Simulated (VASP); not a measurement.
Ti: single point with PBEsol

Ti:

```
Ti
1.0
     2.83200    0.00000    0.00000
    -1.41600    2.45258    0.00000
     0.00000    0.00000    5.06088
Ti
2
Direct
  0.33333 0.66667 0.25000
  0.66667 0.33333 0.75000
```

This cell differs from its parent crystal: strain -0.040 along x and y, +0.080 along z.

```
Program             : VASP 6.6.1
Task                : single point
Functional          : PBEsol
Potentials or basis : VASP PAW PBE potentials, release 64 (Ti_sv)
Cutoff              : 520 eV
k mesh              : 18 × 18 × 10
Occupations         : gaussian, width 0.15 eV
Spin                : no spin polarisation
```

```
Pressure               : -5.7 GPa
Band gap on the k mesh : zero (bands 12 and 13 overlap by 0.49 eV)
```

Stress tensor (GPa, compression positive):
```
 -1.98   0.00   0.00
  0.00  -1.98   0.00
  0.00   0.00 -13.21
```

Levels at points of the mesh, in eV from the Fermi level:
| k point | band 8 | band 9 | band 10 | band 11 | band 12 | band 13 | band 14 | band 15 | band 16 | band 17 |
| --- | --- | --- | --- | --- | --- | --- | --- | --- | --- | --- |
| (0.00, 0.00, 0.00) | -32.45 | -6.13 | -2.77 | -0.19 | 0.20 | 0.94 | 0.94 | 1.25 | 1.25 | 2.24 |
| (0.50, 0.00, 0.00) | -32.58 | -2.20 | -2.08 | -1.87 | -0.11 | 0.24 | 0.81 | 1.12 | 3.36 | 3.80 |
| (0.00, 0.00, 0.50) | -32.48 | -4.56 | -4.56 | -0.34 | -0.34 | 0.97 | 0.97 | 0.97 | 0.97 | 2.89 |
| (0.50, 0.00, 0.50) | -32.63 | -2.47 | -2.47 | -1.00 | -1.00 | 1.51 | 1.51 | 2.08 | 2.08 | 3.70 |

Run time: 4.2 min on 1 thread of AMD EPYC 9R45 96-Core Processor (Zen 5) (shared host), peak memory 0.22 GiB.

Caveat: the cell differs from its parent crystal (strain -0.040 along x and y, +0.080 along z); the stress differs along the axes, from -13 to -2 GPa; the PAW data sets were made with another functional, which shifts forces and pressure a little.
